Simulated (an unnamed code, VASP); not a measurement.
## Hf in VASP and in the unnamed code

INCAR

```
SYSTEM = Hf
PREC = Accurate
ENCUT = 520
EDIFF = 1E-7
ISMEAR = -1
SIGMA = 0.1
LREAL = .False.
LASPH = .True.
NELM = 100
ALGO = Normal
ISIF = 2
LWAVE = .False.
LCHARG = .False.
NBANDS = 17
```

KPOINTS

```
Automatic mesh
0
Gamma
  7 7 4
  0 0 0
```

File POSCAR:

```
Hf
1.0
    3.1183974891      0.0000000000      0.0000000000
   -1.5591987445      2.7006114446      0.0000000000
    0.0000000000      0.0000000000      4.9475473504
Hf
2
Direct
    0.3333333333      0.6666666667      0.2500000000
    0.6666666667      0.3333333333      0.7500000000
```

Input for the unnamed code:

```yaml
crystal:
  lattice:
    - [3.1183974891, 0.0, 0.0]
    - [-1.5591987445, 2.7006114446, 0.0]
    - [0.0, 0.0, 4.9475473504]
  atoms:
    - { symbol: Hf, position: [0.3333333333, 0.6666666667, 0.25] }
    - { symbol: Hf, position: [0.6666666667, 0.3333333333, 0.75] }
hamiltonian:
  xc: lda
  pseudopotentials:
    kind: paw
    paw:
      Hf: "pseudopotentials/Hf.paw"
basis:
  ecutwfc: 420
  fft_grid_basis: typed
kpoints:
  mp_grid: { grid: [7, 7, 4], shift: [0, 0, 0] }
magnetization:
  spin_polarized: false
scf:
  occupations: { method: fermi_dirac, width: 0.1 }
  lower_state_search: "off"
output:
  stress: true
```

Alike in both runs: task single point; functional LDA; k mesh 7 × 7 × 4; occupations fermi-dirac, width 0.1 eV; no spin polarisation.

|  | VASP | unnamed code |
| --- | --- | --- |
| version | VASP 6.6.1 | unnamed code |
| potentials or method | VASP PAW LDA potentials, release 64 (Hf_pv), cutoff 520 eV | plane waves (420 eV) with PAW, scalar-relativistic |
| valence electrons in the cell | 20 | 52 |

|  | VASP | unnamed code | unnamed code less VASP |
| --- | --- | --- | --- |
| pressure (GPa) | 0.2 | 0.1 | -0.08 |
| traceless stress, the component that is largest in VASP (GPa) | -0.06 | 0.02 | +0.082 |

LDA's correlation is that of Perdew and Zunger in VASP and of Perdew and Wang (1992) in the unnamed code. VASP's potentials hold 20 valence electrons a cell and the unnamed code's 52, so a difference there can come from the potentials and not from the codes.

Spin-orbit coupling is off throughout.

How long it took:

- unnamed code: 0.75 s of wall time on 2 threads of an Arm Neoverse V2, started by `dft run input.yaml --threads 2 --pin off --max-ram 5120MiB --backend cpu --events-out ev --progress --plain --runs-dir out`.

Each run was timed once on a host shared with other jobs, which can slow it. A time includes anything else that the run computed. The unnamed code was a development build.
